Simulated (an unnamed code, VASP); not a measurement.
## Si2SnB3 in VASP and in the unnamed code

```xyz
6
Lattice="3.4070 -4.1467 0.0000 3.4070 4.1467 0.0000 0.0000 0.0000 2.9071" Properties=species:S:1:pos:R:3 pbc="T T T"
Si    1.7035   -2.0734    1.4535
Si    1.7035    2.0734    1.4535
Sn    3.4070    0.0000    0.0000
B     3.4070    3.2706    1.4535
B     3.4070   -3.2706    1.4535
B     0.0000    0.0000    0.0000
```

Alike in both runs: functional PBE; k mesh 6 × 6 × 10; occupations gaussian, width 0.1 eV; no spin polarisation.

The unnamed code relaxed the structure, and its values are those at the end. VASP's run is a single point on that final structure, the one shown.

|  | VASP | unnamed code |
| --- | --- | --- |
| version | VASP 6.6.1 | unnamed code |
| potentials or method | VASP PAW PBE potentials, release 64 (Si, Sn_d, B) | scalar-relativistic, plane waves, PAW |
| plane-wave cutoff (eV) | 520 | 420 |
| valence electrons in the cell | 31 | 31 |

|  | VASP | unnamed code | unnamed code less VASP |
| --- | --- | --- | --- |
| gap on the k mesh at the Fermi level (eV) | none | none | - |
| pressure (GPa) | 0.0 | 0.0 | +0.02 |

A gap of «none» marks a metal or a gap that the smearing closes.

How long it took:

- unnamed code: 87 s of wall time on 1 thread of an Intel Xeon at 2.5 GHz (Skylake/Cascade Lake), started by `dft run input.yaml --threads 1 --pin off --max-ram 2560MiB --backend cpu --events-out ev --progress --plain --runs-dir out`.

Each run was timed once on a shared host, so it is rough. The unnamed code's time covers its whole relaxation, of 5 steps. The unnamed code was a development build.
